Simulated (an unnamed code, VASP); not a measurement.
**Ti3Al in VASP and in the unnamed code**

```xyz
4
Lattice="2.8609 0.0000 0.0000 -1.4305 2.4776 0.0000 0.0000 0.0000 9.0513" Properties=species:S:1:pos:R:3 pbc="T T T"
Ti    1.1665    1.0899    0.0000
Ti    0.0915    1.5603    6.8023
Ti    0.0915    1.5603    2.2491
Al    1.5743    0.6820    4.5257
```

Change from the starting cell: mode 4 frozen in at -0.264 Å and mode 5 at +0.264 Å (largest displacements).

Alike in both runs: task single point; functional LDA; k mesh 15 × 15 × 6; occupations gaussian, width 0.15 eV; no spin polarisation.

|  | VASP | unnamed code |
| --- | --- | --- |
| version | VASP 6.6.1 | unnamed code |
| potentials or method | VASP PAW LDA potentials, release 64 (Ti_sv, Al) | scalar-relativistic, plane waves, PAW |
| plane-wave cutoff (eV) | 520 | 520 |
| valence electrons in the cell | 39 | 39 |

The unnamed code gave:

```
gap on the k mesh at the Fermi level (eV)                     : none
pressure (GPa)                                                : -1.1
traceless stress, the component that is largest in VASP (GPa) : -1.64
rms of the force components (eV/Å)                            : 0.231
```

Q: Which values does VASP return?

A: gap on the k mesh at the Fermi level (eV): none; pressure (GPa): -1.1; traceless stress, the component that is largest in VASP (GPa): -1.62; rms of the force components (eV/Å): 0.232.

The unnamed code warns that its potentials were made for another functional, while VASP's fit it. LDA's correlation is that of Perdew and Zunger in VASP and of Perdew and Wang (1992) in the unnamed code. Atom by atom the forces differ by 0.002 eV/Å (rms over components). A gap of «none» marks a metal or a gap that the smearing closes.

Cost of the runs:

|  | VASP | unnamed code |
| --- | --- | --- |
| wall time | not given | 76 s |
| run on | 1 core | 2 threads |
| processor | Intel Xeon 6975P-C (Granite Rapids) | Arm Neoverse N1 |
| launch command | `mpirun -np 1 vasp_std > vasp.out` | `dft run input.yaml --threads 2 --pin off --max-ram 4096MiB --backend cpu --events-out ev --progress --plain --runs-dir out` |

Each time is that of a single run on a host shared with other jobs, which can slow it. A time includes anything else that the run computed. The unnamed code was a development build. These times show the scale of the cost.
